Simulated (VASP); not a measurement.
# Cl (Fm-3m) in VASP: further runs

Runs on Cl. Level: PBEsol. Tasks: relaxation of cell and atoms, single point.

Everything below comes from runs of VASP 6.6.1. Logs are shortened: lines on timing, memory, paths and dates and some standing lists are left out, and cuts for length are marked.

## (1) The cell of the first run

It takes space group Fm-3m (No. 225, cubic). The conventional cell has a = 3.571 Å, b = 3.571 Å, c = 3.571 Å, α = 90.00°, β = 90.00°, γ = 90.00°. Within 3.3 Å of Cl (site symmetry m-3m) lie 12 Cl at 2.52 Å.

## (2) Relaxation of cell and atoms, PBEsol, target pressure 78 GPa, at which the enthalpy is minimised

File INCAR:

```
SYSTEM = Cl
PREC = Accurate ; ENCUT = 500
EDIFF = 1E-7 ; ISMEAR = -1
SIGMA = 0.05 ; LREAL = .FALSE.
LASPH = .TRUE. ; NELM = 120
ALGO = Normal ; ISIF = 3
LWAVE = .FALSE. ; LCHARG = .FALSE.
GGA = PS ; IBRION = 2
NSW = 32 ; EDIFFG = -0.005
PSTRESS = 780.0 ; GGA_COMPAT = .FALSE.
NELMIN = 4
```

File KPOINTS:

```
Automatic mesh
0
G
  18 18 18
  0 0 0
```

File POSCAR:

```
Cl
1.0
    0.0000000000      1.7853892970      1.7853892970
    1.7853892970      0.0000000000      1.7853892970
    1.7853892970      1.7853892970      0.0000000000
Cl
1
Direct
    0.0000000000      0.0000000000      0.0000000000
```

Potentials or basis: VASP PAW PBE potentials, release 64 (Cl).

Command:

```console
$ cat potpaw_PBE.64/Cl/POTCAR > POTCAR
$ mpirun -np 1 vasp_std > vasp.out
```

OUTCAR:

```text
SYSTEM = Cl
   PREC = Accurate
   ENCUT = 500
   EDIFF = 1E-7
   ISMEAR = -1
   LREAL = .FALSE.
   LASPH = .TRUE.
   NELM = 120
   ISIF = 3
   GGA = PS
   IBRION = 2
   NSW = 32
   EDIFFG = -0.005
   PSTRESS = 780.0
   NELMIN = 4

 ion  position               nearest neighbor table
   1  0.000  0.000  0.000-

  LATTYP: Found a face centered cubic cell.
 ALAT       =     3.5707785940

  Lattice vectors:

 A1 = (   0.0000000000,   1.7853892970,   1.7853892970)
 A2 = (   1.7853892970,   0.0000000000,   1.7853892970)
 A3 = (   1.7853892970,   1.7853892970,   0.0000000000)

Analysis of symmetry for initial positions (statically):
=====================================================================
 Subroutine PRICEL returns:
 Original cell was already a primitive cell.

 Routine SETGRP: Setting up the symmetry group for a
 face centered cubic supercell.

 Subroutine GETGRP returns: Found 48 space group operations
 (whereof 48 operations were pure point group operations)
 out of a pool of 48 trial point group operations.

The static configuration has the point symmetry O_h .

Analysis of symmetry for dynamics (positions and initial velocities):
=====================================================================
 Subroutine PRICEL returns:
 Original cell was already a primitive cell.

 Routine SETGRP: Setting up the symmetry group for a
 face centered cubic supercell.

 Subroutine GETGRP returns: Found 48 space group operations
 (whereof 48 operations were pure point group operations)
 out of a pool of 48 trial point group operations.

The dynamic configuration has the point symmetry O_h .

 Subroutine INISYM returns: Found 48 space group operations
 (whereof 48 operations are pure point group operations),
 and found     1 'primitive' translations

----------------------------------------------------------------------------------------

                                     Primitive cell

  volume of cell :      11.3823

  direct lattice vectors                    reciprocal lattice vectors
     0.000000000  1.785389297  1.785389297    -0.280050968  0.280050968  0.280050968
     1.785389297  0.000000000  1.785389297     0.280050968 -0.280050968  0.280050968
     1.785389297  1.785389297  0.000000000     0.280050968  0.280050968 -0.280050968

  length of vectors
     2.524921758  2.524921758  2.524921758     0.485062504  0.485062504  0.485062504

  position of ions in fractional coordinates (direct lattice)
     0.000000000  0.000000000  0.000000000

  ion indices of the primitive-cell ions
   primitive index   ion index
                 1           1

----------------------------------------------------------------------------------------

 KPOINTS: Automatic mesh

Automatic generation of k-mesh.
 Grid dimensions read from file:
 generate k-points for:   18   18   18

 Generating k-lattice:

  Cartesian coordinates                     Fractional coordinates (reciprocal lattice)
    -0.015558387  0.015558387  0.015558387     0.055555556  0.000000000  0.000000000
     0.015558387 -0.015558387  0.015558387     0.000000000  0.055555556  0.000000000
     0.015558387  0.015558387 -0.015558387     0.000000000  0.000000000  0.055555556

  Length of vectors
     0.026947917  0.026947917  0.026947917

  Shift w.r.t. Gamma in fractional coordinates (k-lattice)
     0.000000000  0.000000000  0.000000000

 Subroutine IBZKPT returns following result:
 ===========================================

 Found    195 irreducible k-points:

 Following reciprocal coordinates:
            Coordinates               Weight
  0.000000  0.000000  0.000000      1.000000
  0.055556  0.000000  0.000000      8.000000
  0.111111  0.000000  0.000000      8.000000
  0.166667  0.000000  0.000000      8.000000
  0.222222  0.000000  0.000000      8.000000
  0.277778  0.000000  0.000000      8.000000
[... 16 lines left out ...]
 -0.277778  0.055556  0.000000     24.000000
 -0.222222  0.055556  0.000000     24.000000
 [... further k-points ...]
   k-points           NKPTS =    195   k-points in BZ     NKDIM =    195   number of bands    NBANDS=      7
   number of dos      NEDOS =    301   number of ions     NIONS =      1
   total plane-waves  NPLWV =   5832
   dimension x,y,z NGX =    18 NGY =   18 NGZ =   18
   dimension x,y,z NGXF=    36 NGYF=   36 NGZF=   36
   ions per type =               1
   NGX,Y,Z   is equivalent  to a cutoff of  11.85, 11.85, 11.85 a.u.
   NGXF,Y,Z  is equivalent  to a cutoff of  23.70, 23.70, 23.70 a.u.
 SYSTEM =  Cl
   PREC   = accura    normal or accurate (medium, high low for compatibility)
   ISTART =      0    job   : 0-new  1-cont  2-samecut
   ICHARG =      2    charge: 1-file 2-atom 10-const
   ISPIN  =      1    spin polarized calculation?
   LNONCOLLINEAR =      F non collinear calculations
   LSORBIT =      F    spin-orbit coupling
   LASPH  =      T    aspherical Exc in radial PAW
   ENCUT  =  500.0 eV  36.75 Ry    6.06 a.u.   4.60  4.60  4.60*2*pi/ulx,y,z
   NELM   =    120;   NELMIN=  4; NELMDL= -5     # of ELM steps
   EDIFF  = 0.1E-06   stopping-criterion for ELM
   LREAL  =      F    real-space projection
   EDIFFG = -.5E-02   stopping-criterion for IOM
   NSW    =     32    number of steps for IOM
   IBRION =      2    ionic relax: 0-MD 1-quasi-New 2-CG
   NFREE  =      1    steps in history (QN), initial steepest desc. (CG)
   ISIF   =      3    stress and relaxation
   ISYM   =      2    0-nonsym 1-usesym 2-fastsym
   POTIM  = 0.5000    time-step for ionic-motion
   TEBEG  =    0.0;   TEEND  =   0.0 temperature during run
   PSTRESS=  780.0 pullay stress
   NELECT =       7.0000    total number of electrons
   NUPDOWN=      -1.0000    fix difference up-down
   EMIN   =  10.00;   EMAX   =-10.00  energy-range for DOS
   EFERMI =   0.00;   METHOD = LEGACY
   ISMEAR =    -1;   SIGMA  =   0.05  broadening in eV -4-tet -1-fermi 0-gaus
   EFERMI_NEDOS =   21; number of points for ismear=-14 and -15
   IALGO  =     38    algorithm
   IMIX   =      4    mixing-type and parameters
     AMIX     =   0.40;   BMIX     =  1.00
     AMIX_MAG =   1.60;   BMIX_MAG =  1.00
  volume/ion in A,a.u.               =      11.38        76.81
  Fermi-wavevector in a.u.,A,eV,Ry     =   1.392188  2.630854 26.370645  1.938188
  Thomas-Fermi vector in A             =   2.515955
   LORBIT       =      0    0 simple, 1 ext, 2 COOP (PROOUT), +10 PAW based schemes
   GGA     = PS    functional components
   LHFCALC =     F    Hartree Fock is set to
   AEXX    =    0.0000 exact exchange contribution
   IVDW    =     0    specifies the selected vdW correction
   LEPSILON=     F    determine dielectric tensor
   LRPA    =     F    only Hartree local field effects (RPA)
 conjugate gradient relaxation of ions
 non-spin polarized calculation
  energy-cutoff  :      500.00
  volume of cell :       11.38
 maximum number of plane-waves:       302
   NGX =  9   NGY =  9   NGZ =  9

--------------------------------------- Ionic step        1  -------------------------------------------

 number of electron       6.9999999 magnetization

 Free energy of the ion-electron system (eV)
  ---------------------------------------------------
  ext. energy  EPLUGINS =         0.00000000
  ---------------------------------------------------
  free energy    TOTEN  =        -0.05098094 eV

  energy without entropy =       -0.04579371  energy(sigma->0) =       -0.04838732

------------------------ aborting loop because EDIFF is reached ----------------------------------------

  FORCE on cell =-STRESS in cart. coord.  units (eV):
  Direction    XX          YY          ZZ          XY          YZ          ZX
  --------------------------------------------------------------------------------------
  -------------------------------------------------------------------------------------
  Total        5.5218637      5.5218637      5.5218637     -0.0000000      0.0000000     -0.0000000
  in kB      777.2620987    777.2620987    777.2620987     -0.0000000      0.0000000     -0.0000000
  external PRESSURE =      -2.7379013 kB  Pullay stress =     780.0000000 kB
[... 59 lines left out ...]
  enthalpy is  TOTEN    =         5.4903689076 eV   P V=        5.5257299386

--------------------------------------- Ionic step        3  -------------------------------------------

 number of electron       6.9999999 magnetization

 Free energy of the ion-electron system (eV)
  ---------------------------------------------------
  ext. energy  EPLUGINS =         0.00000000
  ---------------------------------------------------
  free energy    TOTEN  =        -0.04622284 eV

  energy without entropy =       -0.04103851  energy(sigma->0) =       -0.04363068

 E-fermi :  11.5374     XC(G=0): -13.0021

 val. band max:       11.5216623194   @ k =   0.3889   0.1111   0.0000
 cond. band min:      11.5378503991   @ k =  -0.1667   0.2778   0.1111
 fundamental gap:      0.0161880798
 Fermi energy:        11.5374264781

 k-point     1 :       0.0000    0.0000    0.0000
  band No.  band energies     occupation
      1     -10.3940      2.00000
      2      13.9729      0.00000
      3      13.9729      0.00000
      4      13.9729      0.00000
      5      24.8763      0.00000
      6      24.8763      0.00000
      7      24.8763      0.00000
[... 221 lines left out ...]
 k-point    24 :      -0.2222    0.0556    0.0000
  band No.  band energies     occupation
      1      -8.6191      2.00000
      2       7.6204      2.00000
      3      12.2574      0.00000
      4      13.3548      0.00000
      5      23.2368      0.00000
      6      25.6310      0.00000
      7      25.8037      0.00000

 [... further k-points ...]
[... 5 lines left out ...]
  --------------------------------------------------------------------------------------
  -------------------------------------------------------------------------------------
  Total        5.5366843      5.5366843      5.5366843     -0.0000000      0.0000000      0.0000000
  in kB      780.0192050    780.0192050    780.0192050     -0.0000000      0.0000000      0.0000000
  external PRESSURE =       0.0192050 kB  Pullay stress =     780.0000000 kB
[... 16 lines left out ...]
  FREE ENERGIE OF THE ION-ELECTRON SYSTEM (eV)
  ---------------------------------------------------
  free  energy   TOTEN  =        -0.0462228409 eV

  energy  without entropy=       -0.0410385138  energy(sigma->0) =       -0.04363068

  enthalpy is  TOTEN    =         5.4903251034 eV   P V=        5.5365479443

 reached required accuracy - stopping structural energy minimisation
```

Wall time 20 s (1 thread of Intel Xeon 8481C, shared host); peak memory 0.12 GiB.

What came out:

```yaml
Free_energy: -0.0462 eV
Relaxed_volume: 11.37 Å³/atom
Relaxed_cell: a = 2.524 Å, b = 2.524 Å, c = 2.524 Å, α = 60.00°, β = 60.00°, γ = 60.00°
Space_group_after_relaxing_to_0.1_Å: Fm-3m (No. 225)
Energy_change_on_relaxing_the_run_minimises_the_enthalpy: +4.8 meV/atom
Ionic_steps: 3
Pressure_after_relaxing: 78.0 GPa
Band_gap_on_the_k_mesh: zero (an odd number of electrons rules out a gap without spin polarisation)
```

Step by step:
```
step  energy change (eV)  largest force (eV/Å)  pressure (GPa)  volume (Å³)
   1              0.0000                0.0000           77.73        11.38
   2              0.0156                0.0000           78.63        11.35
   3              0.0048                0.0000           78.00        11.37
```

Final structure:
```yaml
crystal:
  lattice:
    - [0.00000, 1.78488, 1.78488]
    - [1.78488, 0.00000, 1.78488]
    - [1.78488, 1.78488, 0.00000]
  atoms:
    - { symbol: Cl, position: [0.00000, 0.00000, 0.00000] }
```

Caveat: the cell is relaxed towards a set pressure, so the run minimises the enthalpy, not the energy; the PAW data sets were made with another functional, which shifts forces and pressure a little; an odd number of electrons without spin polarisation forces a metal; a magnetic or distorted state may lie lower.

## (3) Single point, PBEsol

File INCAR:

```
SYSTEM = Cl
  PREC = Accurate
  ENCUT = 500
  EDIFF = 1E-6
  ISMEAR = -1
  SIGMA = 0.05
  LREAL = .False.
  LASPH = .True.
  NELM = 120
  ALGO = Normal
  ISIF = 2
  LWAVE = .False.
  LCHARG = .False.
  GGA = PS
  NBANDS = 10
  GGA_COMPAT = .False.
```

File KPOINTS:

```
regular mesh
0
Gamma
  18 18 18
  0 0 0
```

POSCAR is that of step 2.

Potentials or basis: VASP PAW PBE potentials, release 64 (Cl).

Command:

```console
$ cat potpaw_PBE.64/Cl/POTCAR > POTCAR
$ mpirun -np 1 vasp_std > vasp.out
```

Run time: 14 s. Hardware: 1 thread of Intel Xeon 8481C, shared host; peak memory 0.12 GiB.

It converged, with:

```yaml
Free_energy: -0.0510 eV
Pressure: 77.8 GPa
Band_gap_on_the_k_mesh: zero (an odd number of electrons rules out a gap without spin polarisation)
```

Levels at points of the mesh, in eV from the Fermi level:
```tsv
k point	band 1	band 2	band 3	band 4	band 5	band 6	band 7	band 8	band 9
(0.00, 0.00, 0.00)	-21.92	2.43	2.43	2.43	13.34	13.34	13.34	17.09	20.14
(0.50, 0.00, 0.00)	-16.57	-10.89	0.80	0.80	10.34	12.35	12.35	19.48	25.65
(0.50, 0.50, 0.00)	-14.39	-9.63	-2.63	-2.63	5.01	5.52	25.87	27.63	27.63
```

Caveat: the cell stands under pressure; the PAW data sets were made with another functional, which shifts forces and pressure a little; an odd number of electrons without spin polarisation forces a metal; a magnetic or distorted state may lie lower.

(Continued in part 2 of 2.)
